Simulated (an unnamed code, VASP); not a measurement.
Al3GaAs4: VASP beside the unnamed code

```
Al Ga As
1.0
    -2.86502    2.86502    5.72859
     2.86502   -2.86502    5.72859
     2.86502    2.86502   -5.72859
Al Ga As
3 1 4
Direct
  0.00000 0.00000 0.00000
  0.25000 0.75000 0.50000
  0.75000 0.25000 0.50000
  0.50000 0.50000 0.00000
  0.12384 0.12384 0.49854
  0.37470 0.87616 0.00000
  0.62530 0.62530 0.50146
  0.87616 0.37470 0.00000
```

Alike in both runs: functional PBE; k mesh 4 × 4 × 4; occupations gaussian, width 0.1 eV; no spin polarisation.

The unnamed code relaxed the structure, and its values are those at the end. VASP's run is a single point on that final structure, the one shown.

|  | VASP | unnamed code |
| --- | --- | --- |
| version | VASP 6.6.1 | unnamed code |
| potentials or method | VASP PAW PBE potentials, release 64 (Al, Ga_d, As) | scalar-relativistic, plane waves, PAW |
| plane-wave cutoff (eV) | 520 | 420 |
| valence electrons in the cell | 42 | 82 |

|  | VASP | unnamed code | unnamed code less VASP |
| --- | --- | --- | --- |
| gap on the k mesh at the Fermi level (eV) | 1.34 | 1.34 | -0.003 |
| least direct gap on the mesh (eV) | 1.34 | 1.34 | -0.003 |
| pressure (GPa) | 0.3 | 0.1 | -0.16 |

The functional is the same, so the differences come from potentials, cutoffs and numerics. VASP's potentials hold 42 valence electrons a cell and the unnamed code's 82, so a difference there can come from the potentials and not from the codes.

Cost of the runs:

|  | VASP | unnamed code |
| --- | --- | --- |
| wall time | not given | 59 s |
| run on | 1 core | 1 thread |
| processor | Intel Xeon Platinum 8559C (Emerald Rapids) | Arm Neoverse V1 |
| launch command | `mpirun -np 1 vasp_std > vasp.out` | `dft run input.yaml --threads 1 --pin off --max-ram 2560MiB --backend cpu --events-out ev --progress --plain --runs-dir out` |

Each time is that of a single run on a shared host, so it is rough. The unnamed code's time covers its whole relaxation, of 5 steps. The unnamed code was a development build. These times show the scale of the cost.
